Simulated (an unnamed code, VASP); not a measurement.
Two plane-wave programs on TiN

```xyz
2
Lattice="0.0000 2.0863 2.0863 2.0863 0.0000 2.0863 2.0863 2.0863 0.0000" Properties=species:S:1:pos:R:3 pbc="T T T"
Ti    0.0000    0.0000    0.0000
N     2.0863    2.0863    2.0863
```

Alike in both runs: functional LDA; k mesh 8 × 8 × 8; occupations gaussian, width 0.1 eV; no spin polarisation.

The unnamed code relaxed the structure, and its values are those at the end. VASP's run is a single point on that final structure, the one shown.

|  | VASP | unnamed code |
| --- | --- | --- |
| version | VASP 6.6.1 | unnamed code |
| potentials or method | VASP PAW LDA potentials, release 64 (Ti_sv, N), cutoff 520 eV | scalar-relativistic, plane waves, PAW |
| valence electrons in the cell | 17 | 17 |

The unnamed code gave:

```
gap on the k mesh at the Fermi level (eV) : none
pressure (GPa)                            : 0.0
```

Task: What did VASP give for the same quantities?

Result: gap on the k mesh at the Fermi level (eV): none; pressure (GPa): 1.1.

LDA's correlation is that of Perdew and Zunger in VASP and of Perdew and Wang (1992) in the unnamed code. A gap of «none» marks a metal or a gap that the smearing closes.

Run times:

- unnamed code: 1.4 s of wall time on 3 threads of an Intel Xeon at 2.3 GHz, started by `dft run input.yaml --threads 3 --pin off --max-ram 6144MiB --backend cpu --events-out ev --progress --plain --runs-dir out`.

Each time is that of a single run on a host shared with other jobs, which can slow it. The unnamed code's time covers its whole relaxation, of 4 steps. The unnamed code was a development build. These times show the scale of the cost.
